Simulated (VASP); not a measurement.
# AlGa3N4 (R3m) in VASP: notebook, part 2 of 2

VASP 6.6.1. Earlier steps stand in the parts before.

## 5. Single point, LDA (12.58 Å³/atom)

INCAR

```
SYSTEM = AlGa3N4
PREC = Accurate ; ENCUT = 520
EDIFF = 1E-6 ; ISMEAR = 0
SIGMA = 0.05 ; LREAL = .FALSE.
LASPH = .TRUE. ; NELM = 100
ALGO = Normal ; ISIF = 2
LWAVE = .FALSE. ; LCHARG = .FALSE.
GGA = CA ; NBANDS = 41
```

KPOINTS

```
regular mesh
0
G
  6 6 6
  0 0 0
```

POSCAR

```
AlGa3N4
1.0
    4.6609967104      0.2165907187      0.2165907187
    0.2165907187      4.6609967104      0.2165907187
    0.2165907187      0.2165907187      4.6609967104
Al Ga N
1 3 4
Direct
    0.0000000000      0.0000000000      0.0000000000
    0.5000000000      0.5000000000      0.0000000000
    0.5000000000      0.0000000000      0.5000000000
    0.0000000000      0.5000000000      0.5000000000
    0.7548078379      0.7548078379      0.2451921621
    0.7548078379      0.2451921621      0.7548078379
    0.2451921621      0.7548078379      0.7548078379
    0.2451921621      0.2451921621      0.2451921621
```

Potentials or basis: VASP PAW LDA potentials, release 64 (Al, Ga_d, N).

Command:

```console
$ cat potpaw_LDA.64/Al/POTCAR potpaw_LDA.64/Ga_d/POTCAR potpaw_LDA.64/N/POTCAR > POTCAR
$ mpirun -np 1 vasp_std > vasp.out
```

OUTCAR:

```text
SYSTEM = AlGa3N4
   PREC = Accurate
   ENCUT = 520
   EDIFF = 1E-6
   ISMEAR = 0
   LREAL = .FALSE.
   LASPH = .TRUE.
   NELM = 100
   ISIF = 2
   GGA = CA

 ion  position               nearest neighbor table
   1  0.000  0.000  0.000-   6 1.92   7 1.92   5 1.92   8 2.16   3 3.14   4 3.14   2 3.14   4 3.14
                             2 3.14   3 3.14
   2  0.500  0.500  0.000-   6 1.97   7 1.97   8 1.97   5 2.22   1 3.14   1 3.14
   3  0.500  0.000  0.500-   5 1.97   7 1.97   8 1.97   6 2.22   1 3.14   1 3.14
   4  0.000  0.500  0.500-   5 1.97   6 1.97   8 1.97   7 2.22   1 3.14   1 3.14
   5  0.755  0.755  0.245-   1 1.92   3 1.97   4 1.97   2 2.22
   6  0.755  0.245  0.755-   1 1.92   2 1.97   4 1.97   3 2.22
   7  0.245  0.755  0.755-   1 1.92   2 1.97   3 1.97   4 2.22
   8  0.245  0.245  0.245-   2 1.97   3 1.97   4 1.97   1 2.16

  LATTYP: Found a trigonal (rhomboedric) cell.
 ALAT       =     4.6710505685
 COS(alpha) =     0.0946879293

  Lattice vectors:

 A1 = (   4.6609967104,   0.2165907187,   0.2165907187)
 A2 = (   0.2165907187,   4.6609967104,   0.2165907187)
 A3 = (   0.2165907187,   0.2165907187,   4.6609967104)

Analysis of symmetry for initial positions (statically):
[... 193 lines left out ...]
  band No.  band energies     occupation
      1     -10.7860      2.00000
      2     -10.2434      2.00000
      3     -10.1105      2.00000
      4     -10.1105      2.00000
      5      -9.3248      2.00000
      6      -9.3135      2.00000
[... 1045 lines left out ...]
     40      13.2093      0.00000
     41      13.2953      0.00000

 [... further k-points ...]

------------------------ aborting loop because EDIFF is reached ----------------------------------------

  FORCE on cell =-STRESS in cart. coord.  units (eV):
  Direction    XX          YY          ZZ          XY          YZ          ZX
  --------------------------------------------------------------------------------------
  -------------------------------------------------------------------------------------
  Total      -11.2816808    -11.2816808    -11.2816808     -6.8455000     -6.8455000     -6.8455000
  in kB     -179.6316303   -179.6316303   -179.6316303   -108.9969079   -108.9969079   -108.9969079
  external PRESSURE =    -179.6316303 kB  Pullay stress =       0.0000000 kB

 VOLUME and BASIS-vectors are now :
 -----------------------------------------------------------------------------
  energy-cutoff  :      520.00
  volume of cell :      100.62
      direct lattice vectors                 reciprocal lattice vectors
     4.660996710  0.216590719  0.216590719     0.215435471 -0.009566476 -0.009566476
     0.216590719  4.660996710  0.216590719    -0.009566476  0.215435471 -0.009566476
     0.216590719  0.216590719  4.660996710    -0.009566476 -0.009566476  0.215435471

 POSITION                                       TOTAL-FORCE (eV/Angst)
 -----------------------------------------------------------------------------------
      0.00000      0.00000      0.00000        -0.077744     -0.077744     -0.077744
      2.43879      2.43879      0.21659        -0.098598     -0.098598     -0.119100
      2.43879      0.21659      2.43879        -0.098598     -0.119100     -0.098598
      0.21659      2.43879      2.43879        -0.119100     -0.098598     -0.098598
      3.73475      3.73475      1.46981         0.126370      0.126370      0.130732
      3.73475      1.46981      3.73475         0.126370      0.130732      0.126370
      1.46981      3.73475      3.73475         0.130732      0.126370      0.126370
      1.24905      1.24905      1.24905         0.010567      0.010567      0.010567
 -----------------------------------------------------------------------------------
    total drift:                               -0.000287     -0.000287     -0.000287

  FREE ENERGIE OF THE ION-ELECTRON SYSTEM (eV)
  ---------------------------------------------------
  free  energy   TOTEN  =       -56.2133804848 eV

  energy  without entropy=      -56.2133804848  energy(sigma->0) =      -56.21338048
```

Wall time 3.2 min (1 thread of Oxide Virtual Turin-like, shared host); peak memory 0.2 GiB.

What came out:

* Free energy: -56.2134 eV
* Pressure: -18.0 GPa
* Largest force: 0.221 eV/Å
* Band gap on the k mesh: 0.92 eV

Forces in eV/Å, atoms in the order of the input:
```
Al  -0.078 -0.078 -0.078
Ga  -0.099 -0.099 -0.119
Ga  -0.099 -0.119 -0.099
Ga  -0.119 -0.099 -0.099
N    0.126  0.126  0.131
N    0.126  0.131  0.126
N    0.131  0.126  0.126
N    0.011  0.011  0.011
```

Levels at points of the mesh, in eV from the valence-band top:
```
           k point  band 27  band 28  band 29  band 30  band 31  band 32  band 33  band 34  band 35  band 36
(0.00, 0.00, 0.00)    -1.89    -1.88    -0.62     0.00     0.00     0.92     2.81     2.81     3.01     5.79
(0.50, 0.00, 0.00)    -2.98    -1.84    -1.65    -1.12    -0.88     3.78     3.82     5.26     5.48     6.79
(0.50, 0.50, 0.00)    -2.83    -1.17    -1.11    -0.82    -0.62     4.79     4.95     5.33     6.29     6.60
(0.50, 0.50, 0.50)    -1.04    -1.04    -0.90    -0.39    -0.39     3.35     3.35     4.03     5.44     7.51
```

Caveat: the cell stands under tension.

## 6. Summary

| cell | gap on the mesh (eV) | pressure (GPa) | largest force (eV/Å) |
| --- | --- | --- | --- |
| a = 4.653 Å, angles 91.7°, 8 atoms | 1.42 | -21.0 | 0.22 |
| a = 4.653 Å, angles 88.2°, 8 atoms | 1.45 | -21.1 | 0.12 |
| a = 4.670 Å, angles 95.0°, 8 atoms | 1.11 | -17.3 | 1.30 |
| a = 4.671 Å, angles 84.6°, 8 atoms | 0.92 | -18.0 | 0.22 |

Alike in all rows: task single point; level LDA; potentials or basis VASP PAW LDA potentials, release 64 (Al, Ga_d, N); no spin polarisation; k mesh 6 × 6 × 6; cutoff (eV) 520; smearing gaussian 0.05 eV.

Caveats: the cell stands under tension; forces of over 1 eV/Å act on the atoms, so gaps and moduli don't describe the material at rest (at least some runs).

Absolute energies hang on the potentials; compare differences alone.
